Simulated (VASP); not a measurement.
Set up this calculation in VASP 6.6.1, as the native input.

- Task: single point
- Functional: PBE
- Potentials or basis: VASP PAW PBE potentials, release 64 (Ca_sv, S)
- Cutoff: 500 eV
- k mesh: 8 × 8 × 8
- Occupations: gaussian, width 0.02 eV
- Spin: no spin polarisation
- Dipole correction: no
- Further INCAR settings: ALGO = Normal; EDIFF = 1e-06; NBANDS = 15

The structure of CaS lies in POSCAR:

```
CaS
1.0
    0.0000000000      2.8559026101      2.8559026101
    2.8559026101      0.0000000000      2.8559026101
    2.8559026101      2.8559026101      0.0000000000
Ca S
1 1
Direct
    0.5000000000      0.5000000000      0.5000000000
    0.0000000000      0.0000000000      0.0000000000
```

The input as run:

INCAR

```
SYSTEM = CaS
ALGO = Normal
EDIFF = 1E-6
ENCUT = 500
GGA = PE
GGA_COMPAT = .FALSE.
ISIF = 2
ISMEAR = 0
LASPH = .TRUE.
LCHARG = .FALSE.
LREAL = .FALSE.
LWAVE = .FALSE.
NBANDS = 15
NELM = 120
PREC = Accurate
SIGMA = 0.02
```

KPOINTS

```
k-points
0
G
  8 8 8
  0 0 0
```

Potentials or basis: VASP PAW PBE potentials, release 64 (Ca_sv, S).

The run is started by

```bash
$ cat potpaw_PBE.64/Ca_sv/POTCAR potpaw_PBE.64/S/POTCAR > POTCAR
$ mpirun -np 1 vasp_std > vasp.out
```

Results of the run:

The pressure is 0.1 GPa. The band gap on the k mesh is 2.38 eV (least direct gap 3.18 eV).

Run time: 11 s on 1 thread of Intel(R) Xeon(R) 6975P-C (Granite Rapids) (shared host), peak memory 0.16 GiB.
